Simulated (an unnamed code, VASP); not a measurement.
# B3Pd: VASP beside the unnamed code

The input INCAR:

```
SYSTEM = B3Pd
PREC     = Accurate       ! precision mode
ENCUT    = 500            ! plane-wave cutoff, eV
EDIFF    = 1E-7           ! SCF threshold, eV
ISMEAR   = 0              ! smearing method
SIGMA    = 0.2            ! smearing width, eV
LREAL    = .False.        ! projectors in reciprocal space
LASPH    = .True.         ! aspherical terms in the spheres
NELM     = 120            ! most SCF steps
ALGO     = Normal         ! electronic algorithm
ISIF     = 3              ! what is computed and relaxed
LWAVE    = .False.        ! write WAVECAR
LCHARG   = .False.        ! write CHGCAR
GGA      = PE             ! functional
IBRION   = 2              ! ionic algorithm
NSW      = 36             ! ionic steps
EDIFFG   = -0.08          ! ionic threshold
GGA_COMPAT= .False.      
NELMIN   = 4
```

The input KPOINTS:

```
Automatic mesh
0
Gamma
  6 6 6
  0 0 0
```

POSCAR

```
B3Pd
1.0
    3.5687392700      0.0000000000      0.0000000000
    0.0000000000      3.5687392700      0.0000000000
    0.0000000000      0.0000000000      3.5687392700
B Pd
3 1
Direct
    0.5000000000      0.0000000000      0.0000000000
    0.0000000000      0.5000000000      0.0000000000
    0.0000000000      0.0000000000      0.5000000000
    0.5000000000      0.5000000000      0.5000000000
```

Input for the unnamed code:

```yaml
crystal:
  lattice:
    - [3.56873927, 0.0, 0.0]
    - [0.0, 3.56873927, 0.0]
    - [0.0, 0.0, 3.56873927]
  atoms:
    - { symbol: B, position: [0.5, 0.0, 0.0] }
    - { symbol: B, position: [0.0, 0.5, 0.0] }
    - { symbol: B, position: [0.0, 0.0, 0.5] }
    - { symbol: Pd, position: [0.5, 0.5, 0.5] }
basis:
  ecutwfc: 420
kpoints:
  mp_grid: { grid: [6, 6, 6] }
hamiltonian:
  xc: pbe
scf:
  occupations: { method: gaussian, width: 0.2 }
  lower_state_search: "off"
output:
  forces: true
  stress: true
  eigenvalues: true
relax:
  adjacent_minimum: "off"
  f_tol: 0.08
  max_steps: 16
  cell: { stress_tol: 0.8 }
```

Alike in both runs: task relaxation of cell and atoms; functional PBE; k mesh 6 × 6 × 6; occupations gaussian, width 0.2 eV; no spin polarisation.

```csv
,VASP,unnamed code
version,VASP 6.6.1,unnamed code
potentials or method,"VASP PAW PBE potentials, release 64 (B, Pd)","scalar-relativistic, plane waves, PAW"
plane-wave cutoff (eV),500,420
valence electrons in the cell,19,27
```

```csv
,VASP,unnamed code,unnamed code less VASP
"gap on the k mesh at the Fermi level, each at its own relaxed structure (eV)",none,none,-
relaxed volume (Å³/atom),8.84,8.87,+0.028
relaxed length of the cell vector where the two differ most in proportion (Å),3.283,3.286,+0.0034
```

A gap of «none» marks a metal or a gap that the smearing closes. VASP's potentials hold 19 valence electrons a cell and the unnamed code's 27, so a difference there can come from the potentials and not from the codes.

Noted on VASP's run: the volume moved by over 15 %.

How long it took:

|  | VASP | unnamed code |
| --- | --- | --- |
| wall time | not given | 5.1 s |
| run on | 1 core | 1 thread |
| processor | Intel Xeon 8259CL | Arm Neoverse V2 |
| launch command | `mpirun -np 1 vasp_std > vasp.out` | `dft run input.yaml --threads 1 --pin off --max-ram 2560MiB --backend cpu --events-out ev --progress --plain --runs-dir out` |

Each run was timed once on a shared host, so it is rough. The unnamed code's time covers its whole relaxation, of 5 steps. The unnamed code was a development build.
